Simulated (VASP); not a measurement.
# MgSe (F-43m) in VASP: further runs, part 2 of 3

VASP 6.6.1. Earlier steps stand in the parts before.

### 3 Single point, PBE (volume changed by +3%)

INCAR

```
SYSTEM = MgSe
PREC = Accurate
ENCUT = 600
EDIFF = 1E-6
ISMEAR = 0
SIGMA = 0.01
LREAL = .False.
LASPH = .True.
NELM = 120
ALGO = Normal
ISIF = 2
LWAVE = .False.
LCHARG = .False.
GGA = PE
NBANDS = 11
GGA_COMPAT = .False.
```

KPOINTS

```
Automatic mesh
0
Gamma
  6 6 6
  0 0 0
```

POSCAR

```
MgSe
1.0
    0.0000000000      3.0272748340      3.0272748340
    3.0272748340      0.0000000000      3.0272748340
    3.0272748340      3.0272748340      0.0000000000
Mg Se
1 1
Direct
    0.0000000000      0.0000000000      0.0000000000
    0.2500000000      0.2500000000      0.2500000000
```

Potentials or basis: VASP PAW PBE potentials, release 64 (Mg, Se).

Run with:

```console
cat potpaw_PBE.64/Mg/POTCAR potpaw_PBE.64/Se/POTCAR > POTCAR
mpirun -np 1 vasp_std > vasp.out
```

OUTCAR:

```text
SYSTEM = MgSe
   PREC = Accurate
   ENCUT = 600
   EDIFF = 1E-6
   ISMEAR = 0
   LREAL = .False.
   LASPH = .True.
   NELM = 120
   ISIF = 2
   GGA = PE

 ion  position               nearest neighbor table
   1  0.000  0.000  0.000-   2 2.62   2 2.62   2 2.62   2 2.62
   2  0.250  0.250  0.250-   1 2.62   1 2.62   1 2.62   1 2.62

  LATTYP: Found a face centered cubic cell.
 ALAT       =     6.0545496680

  Lattice vectors:

 A1 = (   0.0000000000,   3.0272748340,   3.0272748340)
 A2 = (   3.0272748340,   0.0000000000,   3.0272748340)
 A3 = (   3.0272748340,   3.0272748340,   0.0000000000)

Analysis of symmetry for initial positions (statically):
=====================================================================
 Subroutine PRICEL returns:
 Original cell was already a primitive cell.

 Routine SETGRP: Setting up the symmetry group for a
 face centered cubic supercell.

 Subroutine GETGRP returns: Found 24 space group operations
 (whereof 24 operations were pure point group operations)
 out of a pool of 48 trial point group operations.

The static configuration has the point symmetry T_d .

Analysis of symmetry for dynamics (positions and initial velocities):
=====================================================================
 Subroutine PRICEL returns:
 Original cell was already a primitive cell.

 Routine SETGRP: Setting up the symmetry group for a
 face centered cubic supercell.

 Subroutine GETGRP returns: Found 24 space group operations
 (whereof 24 operations were pure point group operations)
 out of a pool of 48 trial point group operations.

The dynamic configuration has the point symmetry T_d .

 Subroutine INISYM returns: Found 24 space group operations
 (whereof 24 operations are pure point group operations),
 and found     1 'primitive' translations

----------------------------------------------------------------------------------------

                                     Primitive cell

  volume of cell :      55.4863

  direct lattice vectors                    reciprocal lattice vectors
     0.000000000  3.027274834  3.027274834    -0.165165050  0.165165050  0.165165050
     3.027274834  0.000000000  3.027274834     0.165165050 -0.165165050  0.165165050
     3.027274834  3.027274834  0.000000000     0.165165050  0.165165050 -0.165165050

  length of vectors
     4.281213127  4.281213127  4.281213127     0.286074259  0.286074259  0.286074259

  position of ions in fractional coordinates (direct lattice)
     0.000000000  0.000000000  0.000000000
     0.250000000  0.250000000  0.250000000

  ion indices of the primitive-cell ions
   primitive index   ion index
                 1           1
                 2           2

----------------------------------------------------------------------------------------

 KPOINTS: Automatic mesh

Automatic generation of k-mesh.
 Grid dimensions read from file:
 generate k-points for:    6    6    6

 Generating k-lattice:

  Cartesian coordinates                     Fractional coordinates (reciprocal lattice)
    -0.027527508  0.027527508  0.027527508     0.166666667  0.000000000  0.000000000
     0.027527508 -0.027527508  0.027527508     0.000000000  0.166666667  0.000000000
     0.027527508  0.027527508 -0.027527508     0.000000000  0.000000000  0.166666667

  Length of vectors
     0.047679043  0.047679043  0.047679043

  Shift w.r.t. Gamma in fractional coordinates (k-lattice)
     0.000000000  0.000000000  0.000000000

 Subroutine IBZKPT returns following result:
 ===========================================

 Found     16 irreducible k-points:

 Following reciprocal coordinates:
            Coordinates               Weight
  0.000000  0.000000  0.000000      1.000000
  0.166667  0.000000  0.000000      8.000000
  0.333333  0.000000  0.000000      8.000000
  0.500000  0.000000  0.000000      4.000000
  0.166667  0.166667  0.000000      6.000000
  0.333333  0.166667  0.000000     24.000000
[... 8 lines left out ...]
 -0.333333  0.333333  0.166667     24.000000
 -0.333333  0.500000  0.166667     12.000000
   k-points           NKPTS =     16   k-points in BZ     NKDIM =     16   number of bands    NBANDS=     11
   number of dos      NEDOS =    301   number of ions     NIONS =      2
   total plane-waves  NPLWV =  46656
   dimension x,y,z NGX =    36 NGY =   36 NGZ =   36
   dimension x,y,z NGXF=    72 NGYF=   72 NGZF=   72
   ions per type =               1   1
   NGX,Y,Z   is equivalent  to a cutoff of  13.98, 13.98, 13.98 a.u.
   NGXF,Y,Z  is equivalent  to a cutoff of  27.96, 27.96, 27.96 a.u.
 SYSTEM =  MgSe
   PREC   = accura    normal or accurate (medium, high low for compatibility)
   ISTART =      0    job   : 0-new  1-cont  2-samecut
   ICHARG =      2    charge: 1-file 2-atom 10-const
   ISPIN  =      1    spin polarized calculation?
   LNONCOLLINEAR =      F non collinear calculations
   LSORBIT =      F    spin-orbit coupling
   LASPH  =      T    aspherical Exc in radial PAW
   ENCUT  =  600.0 eV  44.10 Ry    6.64 a.u.   8.55  8.55  8.55*2*pi/ulx,y,z
   NELM   =    120;   NELMIN=  2; NELMDL= -5     # of ELM steps
   EDIFF  = 0.1E-05   stopping-criterion for ELM
   LREAL  =      F    real-space projection
   EDIFFG = 0.1E-04   stopping-criterion for IOM
   NSW    =      0    number of steps for IOM
   IBRION =     -1    ionic relax: 0-MD 1-quasi-New 2-CG
   NFREE  =      0    steps in history (QN), initial steepest desc. (CG)
   ISIF   =      2    stress and relaxation
   ISYM   =      2    0-nonsym 1-usesym 2-fastsym
   POTIM  = 0.5000    time-step for ionic-motion
   TEBEG  =    0.0;   TEEND  =   0.0 temperature during run
   PSTRESS=    0.0 pullay stress
   NELECT =       8.0000    total number of electrons
   NUPDOWN=      -1.0000    fix difference up-down
   EMIN   =  10.00;   EMAX   =-10.00  energy-range for DOS
   EFERMI =   0.00;   METHOD = LEGACY
   ISMEAR =     0;   SIGMA  =   0.01  broadening in eV -4-tet -1-fermi 0-gaus
   EFERMI_NEDOS =   21; number of points for ismear=-14 and -15
   IALGO  =     38    algorithm
   IMIX   =      4    mixing-type and parameters
     AMIX     =   0.40;   BMIX     =  1.00
     AMIX_MAG =   1.60;   BMIX_MAG =  1.00
  volume/ion in A,a.u.               =      27.74       187.22
  Fermi-wavevector in a.u.,A,eV,Ry     =   0.858439  1.622215 10.026381  0.736918
  Thomas-Fermi vector in A             =   1.975644
   LORBIT       =      0    0 simple, 1 ext, 2 COOP (PROOUT), +10 PAW based schemes
   GGA     = PE    functional components
   LHFCALC =     F    Hartree Fock is set to
   AEXX    =    0.0000 exact exchange contribution
   IVDW    =     0    specifies the selected vdW correction
   LEPSILON=     F    determine dielectric tensor
   LRPA    =     F    only Hartree local field effects (RPA)
 non-spin polarized calculation
 Gauss-broadening in eV      SIGMA  =   0.01
  energy-cutoff  :      600.00
  volume of cell :       55.49
 maximum number of plane-waves:      1874
 NGX is ok and might be reduce to    36
   NGX = 17   NGY = 17   NGZ = 17

 number of electron       8.0000000 magnetization

 Free energy of the ion-electron system (eV)
  ---------------------------------------------------
  ext. energy  EPLUGINS =         0.00000000
  ---------------------------------------------------
  free energy    TOTEN  =        -7.51207712 eV

  energy without entropy =       -7.51207712  energy(sigma->0) =       -7.51207712

 E-fermi :   0.4345     XC(G=0):  -7.9805

 val. band max:        0.3646476005   @ k =   0.0000   0.0000   0.0000
 cond. band min:       2.7758885042   @ k =   0.0000   0.0000   0.0000
 fundamental gap:      2.4112409037
 Fermi energy:         0.4345085210

 k-point     1 :       0.0000    0.0000    0.0000
  band No.  band energies     occupation
      1     -11.0742      2.00000
      2       0.3646      2.00000
      3       0.3646      2.00000
      4       0.3646      2.00000
      5       2.7759      0.00000
      6       7.3404      0.00000
      7       7.3404      0.00000
      8       7.3404      0.00000
      9      10.5168      0.00000
     10      10.5168      0.00000
     11      11.6640      0.00000
[... 197 lines left out ...]
 k-point    16 :      -0.3333    0.5000    0.1667
  band No.  band energies     occupation
      1     -10.4229      2.00000
      2      -2.1553      2.00000
      3      -1.1510      2.00000
      4      -0.8695      2.00000
      5       4.9278      0.00000
      6       6.3186      0.00000
      7       8.5879      0.00000
      8       8.9562      0.00000
      9      11.3920      0.00000
     10      12.9758      0.00000
     11      13.4959      0.00000

------------------------ aborting loop because EDIFF is reached ----------------------------------------

  FORCE on cell =-STRESS in cart. coord.  units (eV):
  Direction    XX          YY          ZZ          XY          YZ          ZX
  --------------------------------------------------------------------------------------
  -------------------------------------------------------------------------------------
  Total       -0.4500167     -0.4500167     -0.4500167      0.0000000      0.0000000     -0.0000000
  in kB      -12.9943236    -12.9943236    -12.9943236      0.0000000      0.0000000     -0.0000000
  external PRESSURE =     -12.9943236 kB  Pullay stress =       0.0000000 kB

 VOLUME and BASIS-vectors are now :
 -----------------------------------------------------------------------------
  energy-cutoff  :      600.00
  volume of cell :       55.49
      direct lattice vectors                 reciprocal lattice vectors
     0.000000000  3.027274834  3.027274834    -0.165165050  0.165165050  0.165165050
     3.027274834  0.000000000  3.027274834     0.165165050 -0.165165050  0.165165050
     3.027274834  3.027274834  0.000000000     0.165165050  0.165165050 -0.165165050

 POSITION                                       TOTAL-FORCE (eV/Angst)
 -----------------------------------------------------------------------------------
      0.00000      0.00000      0.00000         0.000000     -0.000000      0.000000
      1.51364      1.51364      1.51364        -0.000000      0.000000     -0.000000
 -----------------------------------------------------------------------------------
    total drift:                                0.000000      0.000000      0.000000

  FREE ENERGIE OF THE ION-ELECTRON SYSTEM (eV)
  ---------------------------------------------------
  free  energy   TOTEN  =        -7.5120771186 eV

  energy  without entropy=       -7.5120771186  energy(sigma->0) =       -7.51207712
```

It took 9.9 s on 1 thread of AMD EPYC 9R45 (Zen 5), shared host; peak memory 0.17 GiB.

Results:

```yaml
Free_energy: -7.5121 eV
Pressure: -1.3 GPa
Band_gap_on_the_k_mesh: 2.41 eV, direct
```

### 4 Single point, PBE (volume changed by +6%)

INCAR

```
  PREC = Accurate
  ENCUT = 600
  EDIFF = 1E-6
  ISMEAR = 0
  SIGMA = 0.01
  LREAL = F
  LASPH = T
  NELM = 120
  ALGO = Normal
  ISIF = 2
  LWAVE = F
  LCHARG = F
  GGA = PE
  NBANDS = 11
  GGA_COMPAT = F
```

KPOINTS

```
regular mesh
0
Gamma
  6 6 6
```

POSCAR

```
MgSe
1.0
    0.0000000000      3.0563850317      3.0563850317
    3.0563850317      0.0000000000      3.0563850317
    3.0563850317      3.0563850317      0.0000000000
Mg Se
1 1
Direct
    0.0000000000      0.0000000000      0.0000000000
    0.2500000000      0.2500000000      0.2500000000
```

Potentials or basis: VASP PAW PBE potentials, release 64 (Mg, Se).

Run with:

```console
cat potpaw_PBE.64/Mg/POTCAR potpaw_PBE.64/Se/POTCAR > POTCAR
mpirun -np 1 vasp_std > vasp.out
```

OUTCAR:

```text
PREC = Accurate
   ENCUT = 600
   EDIFF = 1E-6
   ISMEAR = 0
   LREAL = F
   LASPH = T
   NELM = 120
   ISIF = 2
   GGA = PE

 ion  position               nearest neighbor table
   1  0.000  0.000  0.000-   2 2.65   2 2.65   2 2.65   2 2.65
   2  0.250  0.250  0.250-   1 2.65   1 2.65   1 2.65   1 2.65

  LATTYP: Found a face centered cubic cell.
 ALAT       =     6.1127700634

  Lattice vectors:

 A1 = (   0.0000000000,   3.0563850317,   3.0563850317)
[... 400 lines left out ...]
------------------------ aborting loop because EDIFF is reached ----------------------------------------

  FORCE on cell =-STRESS in cart. coord.  units (eV):
  Direction    XX          YY          ZZ          XY          YZ          ZX
  --------------------------------------------------------------------------------------
  -------------------------------------------------------------------------------------
  Total       -0.8464473     -0.8464473     -0.8464473      0.0000000      0.0000000      0.0000000
  in kB      -23.7496005    -23.7496005    -23.7496005      0.0000000      0.0000000      0.0000000
  external PRESSURE =     -23.7496005 kB  Pullay stress =       0.0000000 kB

 VOLUME and BASIS-vectors are now :
 -----------------------------------------------------------------------------
  energy-cutoff  :      600.00
  volume of cell :       57.10
      direct lattice vectors                 reciprocal lattice vectors
     0.000000000  3.056385032  3.056385032    -0.163591954  0.163591954  0.163591954
     3.056385032  0.000000000  3.056385032     0.163591954 -0.163591954  0.163591954
     3.056385032  3.056385032  0.000000000     0.163591954  0.163591954 -0.163591954

 POSITION                                       TOTAL-FORCE (eV/Angst)
 -----------------------------------------------------------------------------------
      0.00000      0.00000      0.00000        -0.000000     -0.000000     -0.000000
      1.52819      1.52819      1.52819         0.000000      0.000000      0.000000
 -----------------------------------------------------------------------------------
    total drift:                                0.000000      0.000000      0.000000

  FREE ENERGIE OF THE ION-ELECTRON SYSTEM (eV)
  ---------------------------------------------------
  free  energy   TOTEN  =        -7.4933587218 eV

  energy  without entropy=       -7.4933587218  energy(sigma->0) =       -7.49335872
```

OSZICAR:

```text
N       E                     dE             d eps       ncg     rms          rms(c)
DAV:   1     0.271261317940E+02    0.27126E+02   -0.33701E+03   360   0.618E+02
DAV:   2    -0.560597868927E+01   -0.32732E+02   -0.30674E+02   415   0.995E+01
DAV:   3    -0.785186136717E+01   -0.22459E+01   -0.22424E+01   435   0.276E+01
DAV:   4    -0.786928748432E+01   -0.17426E-01   -0.17425E-01   391   0.292E+00
DAV:   5    -0.786943651001E+01   -0.14903E-03   -0.14903E-03   429   0.277E-01    0.291E+00
DAV:   6    -0.752144134656E+01    0.34800E+00   -0.77415E-01   367   0.301E+00    0.172E+00
DAV:   7    -0.748764803578E+01    0.33793E-01   -0.26037E-01   403   0.190E+00    0.984E-01
DAV:   8    -0.749355241944E+01   -0.59044E-02   -0.16890E-02   394   0.667E-01    0.375E-01
DAV:   9    -0.749321808916E+01    0.33433E-03   -0.67093E-04   415   0.120E-01    0.209E-01
DAV:  10    -0.749333978970E+01   -0.12170E-03   -0.75036E-04   388   0.111E-01    0.290E-02
DAV:  11    -0.749335693522E+01   -0.17146E-04   -0.71118E-05   418   0.332E-02    0.335E-02
DAV:  12    -0.749335862754E+01   -0.16923E-05   -0.12416E-05   415   0.145E-02    0.308E-03
DAV:  13    -0.749335872180E+01   -0.94255E-07   -0.26158E-07   274   0.261E-03
   1 F= -.74933587E+01 E0= -.74933587E+01  d E =-.864293E-40
```

stdout:

```text
POSCAR found type information on POSCAR MgSe
 POSCAR found :  2 types and       2 ions
 scaLAPACK will be used
 LDA part: xc-table for (Slater+PW92), standard interpolation
 POSCAR, INCAR and KPOINTS ok, starting setup
 FFT: planning ... GRIDC
 FFT: planning ... GRID_SOFT
 FFT: planning ... GRID
 WAVECAR not read
 entering main loop
```

It took 9.9 s on 1 thread of AMD EPYC 9R45 (Zen 5), shared host; peak memory 0.17 GiB.

Results:

* Free energy: -7.4934 eV
* Pressure: -2.4 GPa
* Band gap on the k mesh: 2.29 eV, direct

(Continued in part 3 of 3.)
